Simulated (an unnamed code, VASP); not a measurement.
Ge2Sb2Te5: VASP beside the unnamed code

File INCAR:

```
PREC     = Accurate       # precision mode
ENCUT    = 600            # plane-wave cutoff, eV
EDIFF    = 1E-6           # SCF threshold, eV
ISMEAR   = 0              # smearing method
SIGMA    = 0.03           # smearing width, eV
LREAL    = False          # projectors in reciprocal space
LASPH    = True           # aspherical terms in the spheres
NELM     = 100            # most SCF steps
ALGO     = Normal         # electronic algorithm
ISIF     = 3              # what is computed and relaxed
LWAVE    = False          # write WAVECAR
LCHARG   = False          # write CHGCAR
IBRION   = 2              # ionic algorithm
NSW      = 100            # ionic steps
EDIFFG   = -0.005         # ionic threshold
```

File KPOINTS:

```
Automatic mesh
0
Gamma
  10 10 2
```

The input POSCAR:

```
Ge2Sb2Te5
1.0
    4.2200000000      0.0000000000      0.0000000000
   -2.1100000000      3.6546272040      0.0000000000
    0.0000000000      0.0000000000     17.2000000000
Te Ge Sb
5 2 2
Direct
    0.0000000000      0.0000000000      0.0000000000
    0.6666666667      0.3333333333      0.2100290698
    0.3333333333      0.6666666667      0.4200581395
    0.6666666667      0.3333333333      0.5799418605
    0.3333333333      0.6666666667      0.7899709302
    0.3333333333      0.6666666667      0.1050145349
    0.6666666667      0.3333333333      0.8949854651
    0.0000000000      0.0000000000      0.3150436047
    0.0000000000      0.0000000000      0.6849563953
```

Input for the unnamed code:

```yaml
crystal:
  lattice:
    - [4.22, 0.0, 0.0]
    - [-2.11, 3.654627204, 0.0]
    - [0.0, 0.0, 17.2]
  atoms:
    - { symbol: Te, position: [0.0, 0.0, 0.0] }
    - { symbol: Ge, position: [0.3333333333, 0.6666666667, 0.1050145349] }
    - { symbol: Te, position: [0.6666666667, 0.3333333333, 0.2100290698] }
    - { symbol: Sb, position: [0.0, 0.0, 0.3150436047] }
    - { symbol: Te, position: [0.3333333333, 0.6666666667, 0.4200581395] }
    - { symbol: Te, position: [0.6666666667, 0.3333333333, 0.5799418605] }
    - { symbol: Sb, position: [0.0, 0.0, 0.6849563953] }
    - { symbol: Te, position: [0.3333333333, 0.6666666667, 0.7899709302] }
    - { symbol: Ge, position: [0.6666666667, 0.3333333333, 0.8949854651] }
scf:
  occupations: { method: gaussian, width: 0.03 }
output:
  forces: true
  stress: true
  eigenvalues: true
hamiltonian:
  xc: lda
kpoints:
  mp_grid: { grid: [10, 10, 2] }
relax:
  f_tol: 0.005
  max_steps: 80
  cell: { stress_tol: 0.05 }
```

Alike in both runs: task relaxation of cell and atoms; functional LDA; k mesh 10 × 10 × 2; occupations gaussian, width 0.03 eV; no spin polarisation.

|  | VASP | unnamed code |
| --- | --- | --- |
| version | VASP 6.6.1 | unnamed code |
| potentials or method | VASP PAW LDA potentials, release 64 (Te, Ge_d, Sb) | scalar-relativistic, plane waves, PAW |
| plane-wave cutoff (eV) | 600 | 420 |
| valence electrons in the cell | 68 | 138 |

|  | VASP | unnamed code | unnamed code less VASP |
| --- | --- | --- | --- |
| gap on the k mesh at the Fermi level, each at its own relaxed structure (eV) | 0.02 | 0.06 | +0.036 |
| relaxed volume (Å³/atom) | 28.29 | 28.25 | -0.037 |

LDA's correlation is that of Perdew and Zunger in VASP and of Perdew and Wang (1992) in the unnamed code. VASP's potentials hold 68 valence electrons a cell and the unnamed code's 138, so a difference there can come from the potentials and not from the codes.

Neither program's run includes spin-orbit coupling.

How long it took:

|  | VASP | unnamed code |
| --- | --- | --- |
| wall time | not given | 104 s |
| run on | 1 core | 4 threads |
| processor | virtual AMD Turin | Arm Neoverse N1 |
| launch command | `mpirun -np 1 vasp_std > vasp.out` | `dft run input.yaml --threads 4 --pin off --max-ram 8192MiB --backend cpu --events-out ev --progress --plain --runs-dir out` |

Each run was timed once on a shared host, so it is rough. The unnamed code's time covers its whole relaxation, of 6 steps. The unnamed code was a development build. These times show the scale of the cost.
